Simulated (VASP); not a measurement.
# Ga16CuN16 (a cell with a defect) in VASP: further runs, part 2 of 2

VASP 6.6.1. The steps go on from the part before.

## (4) Single point, LDA

Input file INCAR:

```
PREC = Accurate
ENCUT = 520
EDIFF = 1E-6
ISMEAR = -1
SIGMA = 0.01
LREAL = Auto
LASPH = True
NELM = 120
ALGO = Normal
ISIF = 2
LWAVE = False
LCHARG = False
GGA = CA
NELECT = 300.0
NBANDS = 172
GGA_COMPAT = False
```

Input file KPOINTS:

```
Automatic mesh
0
Gamma
  1 1 1
  0.25 0.25 0.25
```

Input file POSCAR:

```
Ga16CuN16
1.0
    6.4372426918      0.0000000000      0.0000000000
   -3.2186213459      5.5748157015      0.0000000000
    0.0000000000      0.0000000000     10.4870679887
Ga N Cu
16 16 1
Direct
    0.3408187738      0.1695224697      0.2498104110
    0.1710596356      0.3374765476      0.5017738343
    0.3354286107      0.1646084557      0.7471957203
    0.1563804401      0.3219865630      0.9904257980
    0.3328350141      0.6681818314      0.2579474917
    0.1691792354      0.8357104939      0.5014662820
    0.3396851607      0.6668000418      0.7447125163
    0.1579459187      0.8320985422      0.9918694752
    0.8321048459      0.1884026472      0.2654589356
    0.6606372282      0.3335296446      0.5014662150
    0.8333238770      0.1658051694      0.7339849933
    0.6707371920      0.3341070793      0.9885991564
    0.8302568128      0.6502850775      0.2600405303
    0.6661524082      0.8348060090      0.4814212913
    0.8354437649      0.6611765150      0.7353891233
    0.6757248599      0.8361661647      0.9764583744
    0.3322044858      0.1666209561      0.4363065077
    0.1745015090      0.3435947443      0.1955684301
    0.3407125063      0.1678165371      0.9313343271
    0.1723997289      0.3324936046      0.6861120368
    0.3228517040      0.6633834061      0.4465226729
    0.1709394194      0.8300369665      0.1898820895
    0.3315499933      0.6629167225      0.9334813524
    0.1733249423      0.8353766413      0.6857921121
    0.8401425018      0.1833949632      0.4492018896
    0.6675114522      0.3347936568      0.1832334044
    0.8318203710      0.1790904682      0.9150071955
    0.6596508834      0.3275418601      0.6815206217
    0.8402202247      0.6607624984      0.4451805952
    0.6677570670      0.8375591744      0.2608595939
    0.8353413599      0.6507710770      0.9162916006
    0.6693346941      0.8307869943      0.6779448219
   -0.0580816519     -0.0178196666      0.1308105043
```

Potentials or basis: VASP PAW LDA potentials, release 64 (Ga_d, N, Cu).

The run is started by

```bash
$ cat potpaw_LDA.64/Ga_d/POTCAR potpaw_LDA.64/N/POTCAR potpaw_LDA.64/Cu/POTCAR > POTCAR
$ mpirun -np 1 vasp_std > vasp.out
```

OUTCAR:

```text
PREC = Accurate
   ENCUT = 520
   EDIFF = 1E-6
   ISMEAR = -1
   LREAL = Auto
   LASPH = True
   NELM = 120
   ISIF = 2
   GGA = CA
   NELECT = 300.0

 ion  position               nearest neighbor table
   1  0.341  0.170  0.250-  26 1.95  17 1.96  18 1.98  22 1.99  33 2.55
   2  0.171  0.337  0.502-  21 1.91  25 1.93  20 1.93  17 1.97
   3  0.335  0.165  0.747-  19 1.93  28 1.93  24 1.95  20 1.95
   4  0.156  0.322  0.990-  27 1.98  19 1.99  23 1.99  18 2.16  33 2.42
   5  0.333  0.668  0.258-  30 1.87  18 1.92  22 1.94  21 1.98
   6  0.169  0.836  0.501-  21 1.91  29 1.93  24 1.93  17 1.97
   7  0.340  0.667  0.745-  20 1.96  32 1.97  24 1.97  23 1.98
   8  0.158  0.832  0.992-  31 1.97  19 1.98  23 2.01  22 2.08  33 2.52
   9  0.832  0.188  0.265-  25 1.93  26 1.94  30 1.96  18 2.05  33 2.28
  10  0.661  0.334  0.501-  28 1.89  25 1.92  29 1.92  17 1.95
  11  0.833  0.166  0.734-  27 1.90  28 1.95  20 1.96  32 1.96
  12  0.671  0.334  0.989-  31 1.92  27 1.92  19 1.94  26 2.04
  13  0.830  0.650  0.260-  26 1.93  29 1.94  30 1.95  22 2.04  33 2.32
  14  0.666  0.835  0.481-  21 1.95  25 1.97  29 1.98  32 2.06  30 2.31
  15  0.835  0.661  0.735-  31 1.90  28 1.94  24 1.95  32 1.97
  16  0.676  0.836  0.976-  23 1.97  27 2.02  31 2.03  33 2.20
  17  0.332  0.167  0.436-  10 1.95   1 1.96   6 1.97   2 1.97
  18  0.175  0.344  0.196-   5 1.92   1 1.98   9 2.05  33 2.15   4 2.16
  19  0.341  0.168  0.931-   3 1.93  12 1.94   8 1.98   4 1.99
  20  0.172  0.332  0.686-   2 1.93   3 1.95  11 1.96   7 1.96
  21  0.323  0.663  0.447-   6 1.91   2 1.91  14 1.95   5 1.98
  22  0.171  0.830  0.190-   5 1.94   1 1.99  13 2.04   8 2.08  33 2.23
  23  0.332  0.663  0.933-  16 1.97   7 1.98   4 1.99   8 2.01
  24  0.173  0.835  0.686-   6 1.93   3 1.95  15 1.95   7 1.97
  25  0.840  0.183  0.449-  10 1.92   2 1.93   9 1.93  14 1.97
  26  0.668  0.335  0.183-  13 1.93   9 1.94   1 1.95  12 2.04
  27  0.832  0.179  0.915-  11 1.90  12 1.92   4 1.98  16 2.02
  28  0.660  0.328  0.682-  10 1.89   3 1.93  15 1.94  11 1.95
  29  0.840  0.661  0.445-  10 1.92   6 1.93  13 1.94  14 1.98
  30  0.668  0.838  0.261-   5 1.87  13 1.95   9 1.96  33 2.05  14 2.31
  31  0.835  0.651  0.916-  15 1.90  12 1.92   8 1.97  16 2.03
[... 209 lines left out ...]
   LHFCALC =     F    Hartree Fock is set to
   AEXX    =    0.0000 exact exchange contribution
   IVDW    =     0    specifies the selected vdW correction
   LEPSILON=     F    determine dielectric tensor
   LRPA    =     F    only Hartree local field effects (RPA)
 non-spin polarized calculation
  energy-cutoff  :      520.00
  volume of cell :      376.34
 maximum number of plane-waves:     10144
   NGX = 23   NGY = 23   NGZ = 39

 number of electron     300.0000013 magnetization

 Free energy of the ion-electron system (eV)
  ---------------------------------------------------
  ext. energy  EPLUGINS =         0.00000000
  ---------------------------------------------------
  free energy    TOTEN  =      -217.63642365 eV

  energy without entropy =     -217.63642365  energy(sigma->0) =     -217.63642365

 E-fermi :   7.9433     XC(G=0): -12.1999

 val. band max:        7.6877077883   @ k =  -0.2500   0.5000   0.2500
 cond. band min:       8.7487982206   @ k =   0.2500   0.2500   0.2500
 fundamental gap:      1.0610904323
 Fermi energy:         7.9433488692

 k-point     1 :       0.2500    0.2500    0.2500
  band No.  band energies     occupation
      1     -10.4627      2.00000
      2     -10.2282      2.00000
      3     -10.1514      2.00000
      4     -10.1248      2.00000
      5     -10.0367      2.00000
      6      -9.9772      2.00000
[... 979 lines left out ...]
    161      10.8988      0.00000
    162      10.9975      0.00000
 [bands above 162 left out]

------------------------ aborting loop because EDIFF is reached ----------------------------------------

  FORCE on cell =-STRESS in cart. coord.  units (eV):
  Direction    XX          YY          ZZ          XY          YZ          ZX
  --------------------------------------------------------------------------------------
  -------------------------------------------------------------------------------------
  Total       -2.5747202     -1.7244787     21.2468590     -1.4003296      0.2082626     -0.4088462
  in kB      -10.9611506     -7.3414855     90.4525546     -5.9615113      0.8866199     -1.7405484
  external PRESSURE =      24.0499728 kB  Pullay stress =       0.0000000 kB

 VOLUME and BASIS-vectors are now :
 -----------------------------------------------------------------------------
  energy-cutoff  :      520.00
  volume of cell :      376.34
      direct lattice vectors                 reciprocal lattice vectors
     6.437242692  0.000000000  0.000000000     0.155346015  0.089689064  0.000000000
    -3.218621346  5.574815702  0.000000000     0.000000000  0.179378127  0.000000000
     0.000000000  0.000000000 10.487067989     0.000000000  0.000000000  0.095355537

 POSITION                                       TOTAL-FORCE (eV/Angst)
 -----------------------------------------------------------------------------------
      1.64830      0.94506      2.61978        -0.062607      0.009543     -0.002338
      0.01494      1.88137      5.26214        -0.013833      0.009333      0.017291
      1.62942      0.91766      7.83589        -0.044620      0.056716     -0.006919
     -0.02969      1.79502     10.38666         0.063586     -0.045285     -0.024416
     -0.00808      3.72499      2.70511         0.060026      0.056703      0.024283
     -1.60079      4.65893      5.25891         0.055734     -0.087749      0.032711
[... 25 lines left out ...]
      1.63468      4.63148      7.10965        -0.031929      0.004268      0.024386
      2.90209      5.47547      1.37182        -0.000190     -0.099607      0.041008
 -----------------------------------------------------------------------------------
    total drift:                                0.008198     -0.000893     -0.004178

  FREE ENERGIE OF THE ION-ELECTRON SYSTEM (eV)
  ---------------------------------------------------
  free  energy   TOTEN  =      -217.6364236521 eV

  energy  without entropy=     -217.6364236521  energy(sigma->0) =     -217.63642365
```

OSZICAR:

```text
N       E                     dE             d eps       ncg     rms          rms(c)
DAV:   1     0.535596276835E+04    0.53560E+04   -0.11289E+05  2160   0.327E+03
DAV:   2     0.123314447480E+04   -0.41228E+04   -0.39220E+04  2064   0.972E+02
DAV:   3    -0.194887571602E+02   -0.12526E+04   -0.11867E+04  2416   0.334E+02
[... 13 lines left out ...]
DAV:  17    -0.217636432331E+03   -0.11638E-04   -0.18173E-04  2928   0.115E-01    0.337E-02
DAV:  18    -0.217636427112E+03    0.52186E-05   -0.52303E-05  2976   0.858E-02    0.234E-02
DAV:  19    -0.217636421349E+03    0.57635E-05   -0.43697E-05  2992   0.740E-02    0.411E-03
DAV:  20    -0.217636422969E+03   -0.16200E-05   -0.22288E-05  2624   0.333E-02    0.381E-03
DAV:  21    -0.217636423652E+03   -0.68332E-06   -0.80331E-06  2032   0.154E-02
   1 F= -.21763642E+03 E0= -.21763642E+03  d E =-.107708E-11
```

Run time: 15 min. Hardware: 1 thread of Intel Xeon Platinum 8488C (Sapphire Rapids), shared host; peak memory 0.5 GiB.

What came out:

```
Free energy   : -217.6364 eV
Largest force : 0.261 eV/Å
```

Forces in eV/Å, atoms in the order of the input:
```
Ga  -0.063  0.010 -0.002
Ga  -0.014  0.009  0.017
Ga  -0.045  0.057 -0.007
Ga   0.064 -0.045 -0.024
Ga   0.060  0.057  0.024
Ga   0.056 -0.088  0.033
Ga  -0.053 -0.005 -0.020
Ga   0.001  0.015 -0.017
Ga  -0.016 -0.139 -0.018
Ga   0.105  0.013  0.062
Ga  -0.062  0.059  0.084
Ga   0.041 -0.035 -0.097
Ga  -0.126  0.144  0.035
Ga   0.095 -0.036 -0.058
Ga  -0.084  0.025  0.059
Ga   0.219  0.043  0.030
N    0.027  0.027  0.045
N   -0.070 -0.201 -0.132
N   -0.040  0.020  0.029
N    0.031 -0.001 -0.047
N   -0.023 -0.044 -0.113
N   -0.019  0.086  0.159
N   -0.022  0.037 -0.040
N   -0.032 -0.034 -0.021
N    0.014  0.016 -0.122
N    0.005  0.013  0.260
N   -0.002 -0.033 -0.132
N    0.012  0.055 -0.047
N    0.028 -0.035  0.036
N    0.038  0.047 -0.013
N   -0.091  0.057 -0.028
N   -0.032  0.004  0.024
Cu   0.000 -0.100  0.041
```

Levels at points of the mesh, in eV from the Fermi level:
| k point | band 148 | band 149 | band 150 | band 151 | band 152 | band 153 |
| --- | --- | --- | --- | --- | --- | --- |
| (0.25, 0.25, 0.25) | -3.09 | -2.66 | -0.33 | 0.81 | 1.36 | 1.65 |

Caveat: the k points lie up to 0.56 Å⁻¹ apart; the cell carries a net charge on a neutralising background, which shifts energy and pressure; the cell is charged against a uniform background, so pressure and absolute levels hang on convention.
